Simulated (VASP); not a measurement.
# MnO2 (Pmmn) in VASP: settings compared

MnO2 is run at these levels: PBE, LDA; tasks: single point.

Program: VASP 6.6.1. These are calculated values, not measurements. Logs are shortened: lines on timing, memory, paths and dates and some standing lists are left out, and cuts for length are marked.

## Step 1: The cell of the first run

It takes space group Pmmn (No. 59, orthorhombic). The conventional cell has a = 2.904 Å, b = 3.845 Å, c = 6.164 Å, α = 90.00°, β = 90.00°, γ = 90.00°. Mn (site symmetry mm2) has 6 O at 1.83 to 2.05 Å within 2.4 Å. Within 2.4 Å of O (site symmetry mm2) lie 2 Mn at 1.83 Å. Within 2.6 Å of O (site symmetry mm2) lie 4 Mn at 1.98 to 2.05 Å and 5 O at 2.56 to 2.59 Å.

## Step 2: Single point, PBE, collinear spin, zero start

INCAR

```
SYSTEM = MnO2
PREC     = Accurate       ! precision mode
ENCUT    = 520            ! plane-wave cutoff, eV
EDIFF    = 1E-6           ! SCF threshold, eV
ISMEAR   = -1             ! smearing method
SIGMA    = 0.05           ! smearing width, eV
LREAL    = .FALSE.        ! projectors in reciprocal space
LASPH    = .TRUE.         ! aspherical terms in the spheres
NELM     = 150            ! most SCF steps
ALGO     = Normal         ! electronic algorithm
ISIF     = 2              ! what is computed and relaxed
LWAVE    = .FALSE.        ! write WAVECAR
LCHARG   = .FALSE.        ! write CHGCAR
ISPIN    = 2              ! spin polarisation
MAGMOM   = 0 0 0 0 0 0    ! initial moments
LORBIT   = 11             ! projections on sites
NUPDOWN  = 0.0            ! fixed moment
LMAXMIX  = 4              ! l up to which the mixer works
GGA      = PE             ! functional
NBANDS   = 38             ! bands
```

KPOINTS

```
Automatic mesh
0
G
  8 6 4
  0 0 0
```

POSCAR

```
MnO2
1.0
    2.9041580000      0.0000000000      0.0000000000
    0.0000000000      3.8448100000      0.0000000000
    0.0000000000      0.0000000000      6.1642640000
Mn O
2 4
Direct
    0.5000000000      0.5000000000      0.3433015000
    0.0000000000      0.0000000000      0.6566985000
    0.5000000000      0.0000000000      0.8375675000
    0.0000000000      0.5000000000      0.1624325000
    0.5000000000      0.0000000000      0.4217995000
    0.0000000000      0.5000000000      0.5782005000
```

Potentials or basis: VASP PAW PBE potentials, release 64 (Mn_pv, O).

Run with:

```sh
cat potpaw_PBE.64/Mn_pv/POTCAR potpaw_PBE.64/O/POTCAR > POTCAR
mpirun -np 1 vasp_std > vasp.out
```

OUTCAR:

```text
SYSTEM = MnO2
   PREC = Accurate
   ENCUT = 520
   EDIFF = 1E-6
   ISMEAR = -1
   LREAL = .FALSE.
   LASPH = .TRUE.
   NELM = 150
   ISIF = 2
   ISPIN = 2
   LORBIT = 11
   NUPDOWN = 0.0
   GGA = PE

 ion  position               nearest neighbor table
   1  0.500  0.500  0.343-   4 1.83   4 1.83   5 1.98   5 1.98   6 2.05   6 2.05   2 3.09   2 3.09
                             2 3.09   2 3.09
   2  0.000  0.000  0.657-   3 1.83   3 1.83   6 1.98   6 1.98   5 2.05   5 2.05   1 3.09   1 3.09
                             1 3.09   1 3.09
   3  0.500  0.000  0.838-   2 1.83   2 1.83
   4  0.000  0.500  0.162-   1 1.83   1 1.83
   5  0.500  0.000  0.422-   1 1.98   1 1.98   2 2.05   2 2.05
   6  0.000  0.500  0.578-   2 1.98   2 1.98   1 2.05   1 2.05

  LATTYP: Found a simple orthorhombic cell.
 ALAT       =     2.9041580000
 B/A-ratio  =     1.3238983554
 C/A-ratio  =     2.1225649569

  Lattice vectors:

 A1 = (   2.9041580000,   0.0000000000,   0.0000000000)
 A2 = (   0.0000000000,   3.8448100000,   0.0000000000)
 A3 = (   0.0000000000,   0.0000000000,   6.1642640000)

Analysis of symmetry for initial positions (statically):
=====================================================================
 Subroutine PRICEL returns:
 Original cell was already a primitive cell.

 Routine SETGRP: Setting up the symmetry group for a
 simple orthorhombic supercell.

 Subroutine GETGRP returns: Found  8 space group operations
 (whereof  4 operations were pure point group operations)
 out of a pool of  8 trial point group operations.

The static configuration has the point symmetry C_2v.
 The point group associated with its full space group is D_2h.

Analysis of symmetry for dynamics (positions and initial velocities):
=====================================================================
 Subroutine PRICEL returns:
 Original cell was already a primitive cell.

 Routine SETGRP: Setting up the symmetry group for a
 simple orthorhombic supercell.

 Subroutine GETGRP returns: Found  8 space group operations
 (whereof  4 operations were pure point group operations)
 out of a pool of  8 trial point group operations.

The dynamic configuration has the point symmetry C_2v.
 The point group associated with its full space group is D_2h.

Analysis of structural, dynamic, and magnetic symmetry:
=====================================================================
 Subroutine PRICEL returns:
 Original cell was already a primitive cell.

 Routine SETGRP: Setting up the symmetry group for a
 simple orthorhombic supercell.

 Subroutine GETGRP returns: Found  8 space group operations
 (whereof  4 operations were pure point group operations)
 out of a pool of  8 trial point group operations.
[... 151 lines left out ...]

 Free energy of the ion-electron system (eV)
  ---------------------------------------------------
  ext. energy  EPLUGINS =         0.00000000
  ---------------------------------------------------
  free energy    TOTEN  =       -45.32204945 eV

  energy without entropy =      -45.23877456  energy(sigma->0) =      -45.28041200

 E-fermi :   3.2420     XC(G=0): -10.5799

 val. band max:        3.2407986798   @ k =   0.0000   0.5000   0.2500
 cond. band min:       3.2449035023   @ k =   0.0000   0.5000   0.0000
 fundamental gap:      0.0041048225
 Fermi energy:         3.2425752835

 spin component 1

 k-point     1 :       0.0000    0.0000    0.0000
  band No.  band energies     occupation
      1     -45.6125      1.00000
      2     -45.5989      1.00000
      3     -45.5693      1.00000
      4     -45.5355      1.00000
      5     -45.5331      1.00000
      6     -45.5032      1.00000
[... 949 lines left out ...]
     36      16.0875      0.00000
     37      16.9264      0.00000

 [... further k-points ...]

 spin component 2

 k-point     1 :       0.0000    0.0000    0.0000
  band No.  band energies     occupation
      1     -45.6128      1.00000
      2     -45.5991      1.00000
      3     -45.5697      1.00000
      4     -45.5358      1.00000
      5     -45.5325      1.00000
      6     -45.5027      1.00000
[... 949 lines left out ...]
     36      16.0875      0.00000
     37      16.9264      0.00000

 [... further k-points ...]

 [bands above 37 left out]

------------------------ aborting loop because EDIFF is reached ----------------------------------------

  FORCE on cell =-STRESS in cart. coord.  units (eV):
  Direction    XX          YY          ZZ          XY          YZ          ZX
  --------------------------------------------------------------------------------------
  -------------------------------------------------------------------------------------
  Total       -8.3338423     -4.6640398     -6.7576049      0.0000000      0.0000000      0.0000000
  in kB     -193.9900738   -108.5666594   -157.2993847      0.0000000      0.0000000      0.0000000
  external PRESSURE =    -153.2853726 kB  Pullay stress =       0.0000000 kB

 VOLUME and BASIS-vectors are now :
 -----------------------------------------------------------------------------
  energy-cutoff  :      520.00
  volume of cell :       68.83
      direct lattice vectors                 reciprocal lattice vectors
     2.904158000  0.000000000  0.000000000     0.344333883  0.000000000  0.000000000
     0.000000000  3.844810000  0.000000000     0.000000000  0.260090876  0.000000000
     0.000000000  0.000000000  6.164264000     0.000000000  0.000000000  0.162225369

 POSITION                                       TOTAL-FORCE (eV/Angst)
 -----------------------------------------------------------------------------------
      1.45208      1.92240      2.11620         0.000000      0.000000     -2.309664
      0.00000      0.00000      4.04806         0.000000      0.000000      2.309664
      1.45208      0.00000      5.16299         0.000000      0.000000     -2.750279
      0.00000      1.92240      1.00128         0.000000      0.000000      2.750279
      1.45208      0.00000      2.60008         0.000000      0.000000      0.293570
      0.00000      1.92240      3.56418         0.000000      0.000000     -0.293570
 -----------------------------------------------------------------------------------
    total drift:                                0.000000      0.000000      0.000000

  FREE ENERGIE OF THE ION-ELECTRON SYSTEM (eV)
  ---------------------------------------------------
  free  energy   TOTEN  =       -45.3220494461 eV

  energy  without entropy=      -45.2387745581  energy(sigma->0) =      -45.28041200

 total charge

# of ion       s       p       d       tot
------------------------------------------
    1        0.318   6.375   5.002  11.694
    2        0.318   6.375   5.002  11.694
    3        1.593   3.292   0.000   4.885
    4        1.593   3.292   0.000   4.885
    5        1.567   3.413   0.000   4.979
    6        1.567   3.413   0.000   4.979
--------------------------------------------------
tot          6.955  26.157  10.004  43.116

 magnetization (x)

# of ion       s       p       d       tot
------------------------------------------
    1       -0.000   0.000   0.000   0.000
    2       -0.000   0.000   0.000   0.000
    3       -0.000  -0.000   0.000  -0.000
    4       -0.000  -0.000   0.000  -0.000
    5        0.000   0.000   0.000   0.000
    6        0.000   0.000   0.000   0.000
--------------------------------------------------
tot         -0.000  -0.000   0.000  -0.000
```

stdout:

```text
POSCAR found type information on POSCAR MnO
 POSCAR found :  2 types and       6 ions
 scaLAPACK will be used
 LDA part: xc-table for (Slater+PW92), standard interpolation
 POSCAR, INCAR and KPOINTS ok, starting setup
 FFT: planning ... GRIDC
 FFT: planning ... GRID_SOFT
 FFT: planning ... GRID
 WAVECAR not read
 entering main loop
```

It took 5.8 min on 1 thread of Intel Xeon Platinum 8259CL at 2.50GHz (Skylake/Cascade Lake), shared host; peak memory 0.35 GiB.

Results:

- Free energy: -45.3220 eV
- Pressure: -15.3 GPa
- Largest force: 2.750 eV/Å
- Net moment: 0.00 μB per cell
- Valence electrons inside the program's atomic spheres: Mn 11.69; O 4.88, 4.98 (each value once)

Forces in eV/Å, atoms in the order of the input:
```
Mn   0.000  0.000 -2.310
Mn   0.000  0.000  2.310
O    0.000  0.000 -2.750
O    0.000  0.000  2.750
O    0.000  0.000  0.294
O    0.000  0.000 -0.294
```

Stress tensor (GPa, compression positive):
```
-19.40   0.00   0.00
  0.00 -10.86   0.00
  0.00   0.00 -15.73
```

Caveat: the stress differs along the axes, from -19 to -11 GPa; the total moment is fixed, so each spin has its own Fermi level; forces of over 1 eV/Å act on the atoms, so gaps and moduli don't describe the material at rest.

[end of part 1 of 2]
